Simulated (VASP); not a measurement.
# TaW (Cmmm) in VASP: single point with LDA

Aim: the single point of TaW with LDA.

Everything below comes from runs of VASP 6.6.1. Logs are shortened: lines on timing, memory, paths and dates and some standing lists are left out, and cuts for length are marked.

## (1) The cell of the first run

The structure is orthorhombic, space group Cmmm (No. 65). The conventional cell has a = 3.228 Å, b = 4.614 Å, c = 4.521 Å, α = 90.00°, β = 90.00°, γ = 90.00°. Ta (site symmetry mmm) has 8 W at 2.78 to 3.23 Å and 6 Ta at 2.82 to 3.23 Å within 3.7 Å. W (site symmetry mmm) has 8 Ta at 2.78 to 3.23 Å and 6 W at 2.82 to 3.23 Å within 3.7 Å.

## (2) Single point, LDA, collinear spin

POSCAR reads:

```
TaW
1.0
    1.6141287900     -2.3070255000      0.0000000000
    1.6141287900      2.3070255000      0.0000000000
    0.0000000000      0.0000000000      4.5213984100
Ta W
1 1
Direct
    0.0000000000      0.0000000000      0.0000000000
    0.5000000000      0.5000000000      0.5000000000
```

INCAR.step1 reads:

```
SYSTEM = TaW
PREC     = Accurate       ! precision mode
ENCUT    = 520            ! plane-wave cutoff, eV
EDIFF    = 1E-7           ! SCF threshold, eV
ISMEAR   = -1             ! smearing method
SIGMA    = 0.05           ! smearing width, eV
LREAL    = .FALSE.        ! projectors in reciprocal space
LASPH    = .TRUE.         ! aspherical terms in the spheres
NELM     = 150            ! most SCF steps
ALGO     = Normal         ! electronic algorithm
ISIF     = 2              ! what is computed and relaxed
LWAVE    = .FALSE.        ! write WAVECAR
LCHARG   = .TRUE.         ! write CHGCAR
ISPIN    = 2              ! spin polarisation
MAGMOM   = 0.6 1          ! initial moments
LMAXMIX  = 4              ! l up to which the mixer works
GGA      = CA             ! functional
NBANDS   = 24             ! bands
```

KPOINTS.step1 reads:

```
regular mesh
0
G
  14 14 9
  0 0 0
```

INCAR.step2 reads:

```
SYSTEM = TaW
PREC     = Accurate       ! precision mode
ENCUT    = 520            ! plane-wave cutoff, eV
EDIFF    = 1E-7           ! SCF threshold, eV
ISMEAR   = -5             ! smearing method
SIGMA    = 0.05           ! smearing width, eV
LREAL    = .FALSE.        ! projectors in reciprocal space
LASPH    = .TRUE.         ! aspherical terms in the spheres
NELM     = 150            ! most SCF steps
ALGO     = Normal         ! electronic algorithm
ISIF     = 2              ! what is computed and relaxed
LWAVE    = .FALSE.        ! write WAVECAR
LCHARG   = .FALSE.        ! write CHGCAR
ISPIN    = 2              ! spin polarisation
MAGMOM   = 0.6 1          ! initial moments
LORBIT   = 10             ! projections on sites
LMAXMIX  = 4              ! l up to which the mixer works
GGA      = CA             ! functional
NEDOS    = 2001           ! points of the DOS
ICHARG   = 11             ! starting density
```

KPOINTS.step2 reads:

```
regular mesh
0
G
  21 21 14
  0 0 0
```

Potentials or basis: VASP PAW LDA potentials, release 64 (Ta_pv, W_sv).

On the command line:

```
cat potpaw_LDA.64/Ta_pv/POTCAR potpaw_LDA.64/W_sv/POTCAR > POTCAR
cp INCAR.step1 INCAR
cp KPOINTS.step1 KPOINTS
mpirun -np 1 vasp_std > vasp.out
cp INCAR.step2 INCAR
cp KPOINTS.step2 KPOINTS
mpirun -np 1 vasp_std > vasp.out
```

OUTCAR:

```text
SYSTEM = TaW
   PREC = Accurate
   ENCUT = 520
   EDIFF = 1E-7
   ISMEAR = -5
   LREAL = .FALSE.
   LASPH = .TRUE.
   NELM = 150
   ISIF = 2
   ISPIN = 2
   LORBIT = 10
   GGA = CA
   ICHARG = 11

 ion  position               nearest neighbor table
   1  0.000  0.000  0.000-   2 2.78   2 2.78   2 2.78   2 2.78   2 3.23   2 3.23   2 3.23   2 3.23

   2  0.500  0.500  0.500-   1 2.78   1 2.78   1 2.78   1 2.78   1 3.23   1 3.23   1 3.23   1 3.23

  LATTYP: Found a base centered orthorhombic cell.
 ALAT       =     3.2282575800
 B/A-ratio  =     1.4292697796
 C/A-ratio  =     1.4005692848

  Lattice vectors:

 A1 = (   1.6141287900,  -2.3070255000,   0.0000000000)
 A2 = (   1.6141287900,   2.3070255000,   0.0000000000)
 A3 = (   0.0000000000,   0.0000000000,   4.5213984100)

Analysis of symmetry for initial positions (statically):
=====================================================================
 Subroutine PRICEL returns:
 Original cell was already a primitive cell.

 Routine SETGRP: Setting up the symmetry group for a
 base centered orthorhombic supercell.

 Subroutine GETGRP returns: Found  8 space group operations
 (whereof  8 operations were pure point group operations)
 out of a pool of  8 trial point group operations.

The static configuration has the point symmetry D_2h.

Analysis of symmetry for dynamics (positions and initial velocities):
=====================================================================
 Subroutine PRICEL returns:
 Original cell was already a primitive cell.

 Routine SETGRP: Setting up the symmetry group for a
 base centered orthorhombic supercell.

 Subroutine GETGRP returns: Found  8 space group operations
 (whereof  8 operations were pure point group operations)
 out of a pool of  8 trial point group operations.

The dynamic configuration has the point symmetry D_2h.

Analysis of structural, dynamic, and magnetic symmetry:
=====================================================================
 Subroutine PRICEL returns:
 Original cell was already a primitive cell.

 Routine SETGRP: Setting up the symmetry group for a
 base centered orthorhombic supercell.

 Subroutine GETGRP returns: Found  8 space group operations
 (whereof  8 operations were pure point group operations)
 out of a pool of  8 trial point group operations.

The overall configuration has the point symmetry D_2h.

 Subroutine INISYM returns: Found  8 space group operations
 (whereof  8 operations are pure point group operations),
 and found     1 'primitive' translations

----------------------------------------------------------------------------------------

                                     Primitive cell

  volume of cell :      33.6739

  direct lattice vectors                    reciprocal lattice vectors
     1.614128790 -2.307025500  0.000000000     0.309764625 -0.216729291  0.000000000
     1.614128790  2.307025500  0.000000000     0.309764625  0.216729291  0.000000000
     0.000000000  0.000000000  4.521398410     0.000000000  0.000000000  0.221170512

  length of vectors
     2.815631085  2.815631085  4.521398410     0.378055166  0.378055166  0.221170512

  position of ions in fractional coordinates (direct lattice)
     0.000000000  0.000000000  0.000000000
     0.500000000  0.500000000  0.500000000

  ion indices of the primitive-cell ions
   primitive index   ion index
                 1           1
                 2           2

----------------------------------------------------------------------------------------

 KPOINTS: regular mesh

Automatic generation of k-mesh.
 Grid dimensions read from file:
 generate k-points for:   21   21   14

 Generating k-lattice:

  Cartesian coordinates                     Fractional coordinates (reciprocal lattice)
     0.014750696 -0.010320442  0.000000000     0.047619048  0.000000000  0.000000000
     0.014750696  0.010320442  0.000000000     0.000000000  0.047619048  0.000000000
     0.000000000  0.000000000  0.015797894     0.000000000  0.000000000  0.071428571

  Length of vectors
     0.018002627  0.018002627  0.015797894

  Shift w.r.t. Gamma in fractional coordinates (k-lattice)
     0.000000000  0.000000000  0.000000000

 TETIRR: Found   9261 inequivalent tetrahedra from    37044

 Subroutine IBZKPT returns following result:
 ===========================================

 Found    968 irreducible k-points:

 Following reciprocal coordinates:
            Coordinates               Weight
  0.000000  0.000000  0.000000      1.000000
  0.047619 -0.000000  0.000000      4.000000
  0.095238  0.000000  0.000000      4.000000
  0.142857 -0.000000  0.000000      4.000000
  0.190476  0.000000  0.000000      4.000000
  0.238095 -0.000000  0.000000      4.000000
[... 16 lines left out ...]
 -0.428571  0.047619  0.000000      4.000000
 -0.380952  0.047619  0.000000      4.000000
 [... further k-points ...]
   k-points           NKPTS =    968   k-points in BZ     NKDIM =    968   number of bands    NBANDS=     17
   number of dos      NEDOS =   2001   number of ions     NIONS =      2
   total plane-waves  NPLWV =  20736
   dimension x,y,z NGX =    24 NGY =   24 NGZ =   36
   dimension x,y,z NGXF=    48 NGYF=   48 NGZF=   72
   ions per type =               1   1
   NGX,Y,Z   is equivalent  to a cutoff of  14.17, 14.17, 13.24 a.u.
   NGXF,Y,Z  is equivalent  to a cutoff of  28.34, 28.34, 26.47 a.u.
 SYSTEM =  TaW
   PREC   = accura    normal or accurate (medium, high low for compatibility)
   ISTART =      0    job   : 0-new  1-cont  2-samecut
   ICHARG =     11    charge: 1-file 2-atom 10-const
   ISPIN  =      2    spin polarized calculation?
   LNONCOLLINEAR =      F non collinear calculations
   LSORBIT =      F    spin-orbit coupling
   LASPH  =      T    aspherical Exc in radial PAW
   ENCUT  =  520.0 eV  38.22 Ry    6.18 a.u.   5.24  5.24  8.41*2*pi/ulx,y,z
   NELM   =    150;   NELMIN=  2; NELMDL=  0     # of ELM steps
   EDIFF  = 0.1E-06   stopping-criterion for ELM
   LREAL  =      F    real-space projection
   EDIFFG = 0.1E-05   stopping-criterion for IOM
   NSW    =      0    number of steps for IOM
   IBRION =     -1    ionic relax: 0-MD 1-quasi-New 2-CG
   NFREE  =      0    steps in history (QN), initial steepest desc. (CG)
   ISIF   =      2    stress and relaxation
   ISYM   =      2    0-nonsym 1-usesym 2-fastsym
   POTIM  = 0.5000    time-step for ionic-motion
   TEBEG  =    0.0;   TEEND  =   0.0 temperature during run
   PSTRESS=    0.0 pullay stress
   NELECT =      25.0000    total number of electrons
   NUPDOWN=      -1.0000    fix difference up-down
   EMIN   =  10.00;   EMAX   =-10.00  energy-range for DOS
   EFERMI =   0.00;   METHOD = LEGACY
   ISMEAR =    -5;   SIGMA  =   0.05  broadening in eV -4-tet -1-fermi 0-gaus
   EFERMI_NEDOS =   21; number of points for ismear=-14 and -15
   IALGO  =     38    algorithm
   IMIX   =      4    mixing-type and parameters
     AMIX     =   0.40;   BMIX     =  1.00
     AMIX_MAG =   1.60;   BMIX_MAG =  1.00
  volume/ion in A,a.u.               =      16.84       113.62
  Fermi-wavevector in a.u.,A,eV,Ry     =   1.482371  2.801276 29.897785  2.197425
  Thomas-Fermi vector in A             =   2.596166
   LORBIT       =     10    0 simple, 1 ext, 2 COOP (PROOUT), +10 PAW based schemes
   GGA     = CA    functional components
   LHFCALC =     F    Hartree Fock is set to
   AEXX    =    0.0000 exact exchange contribution
   IVDW    =     0    specifies the selected vdW correction
   LEPSILON=     F    determine dielectric tensor
   LRPA    =     F    only Hartree local field effects (RPA)
 spin polarized calculation
 Fermi weights with tetrahedron method with Bloechl corrections
  energy-cutoff  :      520.00
  volume of cell :       33.67
 maximum number of plane-waves:       925
 NGX is ok and might be reduce to    24

 number of electron      24.9999999 magnetization       0.0000344

 Free energy of the ion-electron system (eV)
  ---------------------------------------------------
  ext. energy  EPLUGINS =         0.00000000
  ---------------------------------------------------
  free energy    TOTEN  =       -27.05032693 eV

  energy without entropy =      -27.05032693  energy(sigma->0) =      -27.05032693

 E-fermi :   7.9002     XC(G=0): -13.3139

 val. band max:        7.9945301475   @ k =  -0.3810   0.2857   0.5000
 cond. band min:       7.8862182861   @ k =  -0.2381   0.1905   0.2857
 fundamental gap:     -0.1083118615
 Fermi energy:         7.9001548602

 spin component 1

 k-point     1 :       0.0000    0.0000    0.0000
  band No.  band energies     occupation
      1     -65.0699      1.00000
      2     -29.6576      1.00000
      3     -29.2511      1.00000
      4     -29.0783      1.00000
      5     -25.4533      1.00000
      6     -25.0795      1.00000
[... 9 lines left out ...]
     16      10.8492      0.00000
     17      11.8313      0.00000
[... 441 lines left out ...]
 k-point    24 :      -0.3810    0.0476    0.0000
  band No.  band energies     occupation
      1     -65.0270      1.00000
      2     -29.8078      1.00000
      3     -29.5124      1.00000
      4     -29.1926      1.00000
      5     -25.8745      1.00000
      6     -25.4429      1.00000
[... 9 lines left out ...]
     16      11.9113      0.00000
     17      12.3762      0.00000

 [... further k-points ...]

 spin component 2

 k-point     1 :       0.0000    0.0000    0.0000
  band No.  band energies     occupation
      1     -65.0700      1.00000
      2     -29.6576      1.00000
      3     -29.2511      1.00000
      4     -29.0783      1.00000
      5     -25.4533      1.00000
      6     -25.0795      1.00000
[... 9 lines left out ...]
     16      10.8492      0.00000
     17      11.8295      0.00000
[... 441 lines left out ...]
 k-point    24 :      -0.3810    0.0476    0.0000
  band No.  band energies     occupation
      1     -65.0270      1.00000
      2     -29.8078      1.00000
      3     -29.5124      1.00000
      4     -29.1926      1.00000
      5     -25.8746      1.00000
      6     -25.4429      1.00000
[... 9 lines left out ...]
     16      11.9113      0.00000
     17      12.3738      0.00000

 [... further k-points ...]

------------------------ aborting loop because EDIFF is reached ----------------------------------------

  FORCE on cell =-STRESS in cart. coord.  units (eV):
  Direction    XX          YY          ZZ          XY          YZ          ZX
  --------------------------------------------------------------------------------------
  -------------------------------------------------------------------------------------
  Total       -2.0137569     -1.9692554     -1.9887644      0.0000000      0.0000000      0.0000000
  in kB      -95.8129637    -93.6956163    -94.6238384      0.0000000      0.0000000      0.0000000
  external PRESSURE =     -94.7108061 kB  Pullay stress =       0.0000000 kB

 VOLUME and BASIS-vectors are now :
 -----------------------------------------------------------------------------
  energy-cutoff  :      520.00
  volume of cell :       33.67
      direct lattice vectors                 reciprocal lattice vectors
     1.614128790 -2.307025500  0.000000000     0.309764625 -0.216729291  0.000000000
     1.614128790  2.307025500  0.000000000     0.309764625  0.216729291  0.000000000
     0.000000000  0.000000000  4.521398410     0.000000000  0.000000000  0.221170512

 POSITION                                       TOTAL-FORCE (eV/Angst)
 -----------------------------------------------------------------------------------
      0.00000      0.00000      0.00000         0.000000      0.000000      0.000000
      1.61413      0.00000      2.26070        -0.000000     -0.000000      0.000000
 -----------------------------------------------------------------------------------
    total drift:                                0.000000      0.000000     -0.000000

  FREE ENERGIE OF THE ION-ELECTRON SYSTEM (eV)
  ---------------------------------------------------
  free  energy   TOTEN  =       -27.0503269303 eV

  energy  without entropy=      -27.0503269303  energy(sigma->0) =      -27.05032693

 total charge

# of ion       s       p       d       tot
------------------------------------------
    1        0.373   6.190   2.472   9.035
    2        2.403   6.278   3.385  12.066
--------------------------------------------------
tot          2.776  12.468   5.857  21.101

 magnetization (x)

# of ion       s       p       d       tot
------------------------------------------
    1       -0.000   0.000  -0.000  -0.000
    2        0.000   0.000  -0.000  -0.000
--------------------------------------------------
tot         -0.000   0.000  -0.000  -0.000
```

Wall time 17 min (1 thread of Oxide Virtual Turin-like, shared host); peak memory 0.9 GiB.

What came out:

```yaml
Net_moment: 0.00 μB per cell
Valence_electrons_inside_the_program's_atomic_spheres: Ta 9.04; W 12.07
```

Levels at points of the mesh, in eV from the Fermi level:
Spin up:
| k point | band 10 | band 11 | band 12 | band 13 | band 14 | band 15 | band 16 | band 17 |
| --- | --- | --- | --- | --- | --- | --- | --- | --- |
| (0.00, 0.00, 0.00) | -2.27 | -0.15 | 0.02 | 0.32 | 1.83 | 2.73 | 2.95 | 3.93 |
| (0.00, 0.00, 0.50) | -1.60 | -0.87 | -0.67 | -0.15 | 2.00 | 2.06 | 2.81 | 3.31 |
Spin down:
| k point | band 10 | band 11 | band 12 | band 13 | band 14 | band 15 | band 16 | band 17 |
| --- | --- | --- | --- | --- | --- | --- | --- | --- |
| (0.00, 0.00, 0.00) | -2.27 | -0.15 | 0.02 | 0.32 | 1.83 | 2.73 | 2.95 | 3.93 |
| (0.00, 0.00, 0.50) | -1.60 | -0.87 | -0.67 | -0.15 | 2.00 | 2.06 | 2.81 | 3.31 |

Caveat: spin-orbit coupling is left out, which moves the levels of the heavy elements.
